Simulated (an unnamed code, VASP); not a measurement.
## Two plane-wave programs on B

```
B
1.0
     1.77782    0.00000    0.00000
    -0.88891    1.53963    0.00000
     0.00000    0.00000    3.95321
B
2
Direct
  0.00000 0.00000 0.25421
  0.00000 0.00000 0.74579
```

Alike in both runs: task relaxation of cell and atoms; functional PBE; k mesh 12 × 12 × 4; occupations gaussian, width 0.1 eV; no spin polarisation.

|  | VASP | unnamed code |
| --- | --- | --- |
| version | VASP 6.6.1 | unnamed code |
| potentials or method | VASP PAW PBE potentials, release 64 (B_h), cutoff 910 eV | scalar-relativistic, plane waves, PAW |
| valence electrons in the cell | 6 | 6 |

```tsv
	VASP	unnamed code	unnamed code less VASP
gap on the k mesh at the Fermi level, each at its own relaxed structure (eV)	none	none	-
relaxed volume (Å³/atom)	7.51	8.01	+0.495
relaxed cell length with the largest relative difference (Å)	5.104	5.422	+0.3180
```

A gap of «none» marks a metal or a gap that the smearing closes. One of these differences is far larger than is usual between the two programs; its cause wasn't traced.

The k mesh is coarse, so the values compare programs but aren't converged. Noted on VASP's run: the volume moved by over 15 %.

Cost of the runs:

|  | VASP | unnamed code |
| --- | --- | --- |
| wall time | not given | 23 s |
| run on | 1 core | 1 thread |
| processor | Intel Xeon Platinum 8259CL (Skylake/Cascade Lake) | Intel Xeon at 2.5 GHz (Skylake/Cascade Lake) |
| launch command | `mpirun -np 1 vasp_std > vasp.out` | `dft run input.yaml --threads 1 --pin off --max-ram 2560MiB --backend cpu --events-out ev --progress --plain --runs-dir out` |

Each time is that of a single run on a host shared with other jobs, which can slow it. The unnamed code's time covers its whole relaxation, of 19 steps. The unnamed code was a development build.
